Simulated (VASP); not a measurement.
Ni, 2 atoms in the cell. The structure is cubic, space group Fm-3m (No. 225). Conventional cell: a = 3.519 Å, b = 3.519 Å, c = 3.519 Å, α = 90.00°, β = 90.00°, γ = 90.00°. Within 3.3 Å of Ni (site symmetry m-3m) lie 12 Ni at 2.49 Å. 

| Quantity | Value |
| --- | --- |
| Program | VASP 6.6.1 |
| Task | single point |
| Functional | PBE |
| Potentials or basis | VASP PAW PBE potentials, release 64 (Ni) |
| Cutoff | 520 eV |
| k mesh | 14 × 14 × 10 |
| Occupations | gaussian, width 0.05 eV |
| Spin | collinear spin, antiferromagnetic start |
| Starting moments | [0.8, -0.8] μB |
| Dipole correction | no |
| Further INCAR settings | ALGO = Normal; EDIFF = 1e-06; NBANDS = 21 |

Potentials or basis: VASP PAW PBE potentials, release 64 (Ni).

Command:

```sh
$ cat potpaw_PBE.64/Ni/POTCAR > POTCAR
$ mpirun -np 1 vasp_std > vasp.out
```

Hardware: 1 thread of Intel(R) Xeon(R) 6975P-C (Granite Rapids) (shared host).

Question: Estimate the wall time of this run.

Answer: Run time: 68 s on 1 thread of Intel(R) Xeon(R) 6975P-C (Granite Rapids), on a shared host, peak memory 0.24 GiB. Counts: scf iterations 13, k points 216.
